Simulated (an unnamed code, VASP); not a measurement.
## Two plane-wave programs on Pd2PtS3

INCAR

```
SYSTEM = Pd2PtS3
ALGO = Normal
EDIFF = 1E-6
ENCUT = 520
GGA = PE
ISIF = 2
ISMEAR = 0
ISPIN = 2
LASPH = .True.
LCHARG = .False.
LMAXMIX = 4
LORBIT = 11
LREAL = .False.
LWAVE = .False.
MAGMOM = 1 1 1 0 0 0
NBANDS = 37
NELM = 150
PREC = Accurate
SIGMA = 0.1
```

KPOINTS

```
k-points
0
Gamma
  6 6 2
  0 0 0
```

POSCAR

```
Pd2PtS3
1.0
    4.5214365700      0.0000000000      0.0000000000
   -2.2607182800      3.9156789300      0.0000000000
    0.0000000000      0.0000000000      8.0227594500
Pd Pt S
2 1 3
Direct
    0.3333333300      0.6666666700      0.5000000000
    0.6666666700      0.3333333300      0.5000000000
    0.0000000000      0.0000000000      0.5000000000
    0.3333333300      0.6666666700      0.0000000000
    0.6666666700      0.3333333300      0.0000000000
    0.0000000000      0.0000000000      0.0000000000
```

Input for the unnamed code:

```yaml
crystal:
  lattice:
    - [4.52143657, 0.0, 0.0]
    - [-2.26071828, 3.91567893, 0.0]
    - [0.0, 0.0, 8.02275945]
  atoms:
    - { symbol: Pd, position: [0.33333333, 0.66666667, 0.5], spin: 1.0 }
    - { symbol: Pd, position: [0.66666667, 0.33333333, 0.5], spin: 1.0 }
    - { symbol: Pt, position: [0.0, 0.0, 0.5], spin: 1.0 }
    - { symbol: S, position: [0.33333333, 0.66666667, 0.0] }
    - { symbol: S, position: [0.66666667, 0.33333333, 0.0] }
    - { symbol: S, position: [0.0, 0.0, 0.0] }
basis:
  ecutwfc: 420
kpoints:
  mp_grid: { grid: [6, 6, 2] }
hamiltonian:
  xc: pbe
scf:
  occupations: { method: gaussian, width: 0.1 }
  lower_state_search: "off"
output:
  forces: true
  stress: true
  eigenvalues: true
  populations: true
magnetization:
  spin_polarized: true
```

Alike in both runs: task single point; functional PBE; k mesh 6 × 6 × 2; occupations gaussian, width 0.1 eV; collinear spin.

```csv
,VASP,unnamed code
version,VASP 6.6.1,unnamed code
potentials or method,"VASP PAW PBE potentials, release 64 (Pd, Pt, S)","scalar-relativistic, plane waves, PAW"
plane-wave cutoff (eV),520,420
valence electrons in the cell,48,72
```

The unnamed code gave:

- gap on the k mesh at the Fermi level (eV): none
- pressure (GPa): -1.7
- traceless stress, the component that is largest in VASP (GPa): 0.40
- net moment per atom (μB): 0.00

Estimate VASP's values.

gap on the k mesh at the Fermi level (eV): none; pressure (GPa): -1.9; traceless stress, the component that is largest in VASP (GPa): 0.49; net moment per atom (μB): 0.00.

A gap of «none» marks a metal or a gap that the smearing closes. VASP's potentials hold 48 valence electrons a cell and the unnamed code's 72, so a difference there can come from the potentials and not from the codes. The unnamed code's warnings: seeded moment not kept.

The k mesh is coarse, so the values compare programs but aren't converged. Spin-orbit coupling is off throughout.

Cost of the runs:

|  | unnamed code | VASP |
| --- | --- | --- |
| wall time | 34 s | not given |
| run on | 1 thread | 1 core |
| processor | Arm Neoverse V2 | AMD EPYC 7R13 (Zen 3) |
| launch command | `dft run input.yaml --threads 1 --pin off --max-ram 2560MiB --backend cpu --events-out ev --progress --plain --runs-dir out` | `mpirun -np 1 vasp_std > vasp.out` |

Each run was timed once on a shared host, so it is rough. A run may also have computed things that aren't shown. The unnamed code was a development build. These times show the scale of the cost.
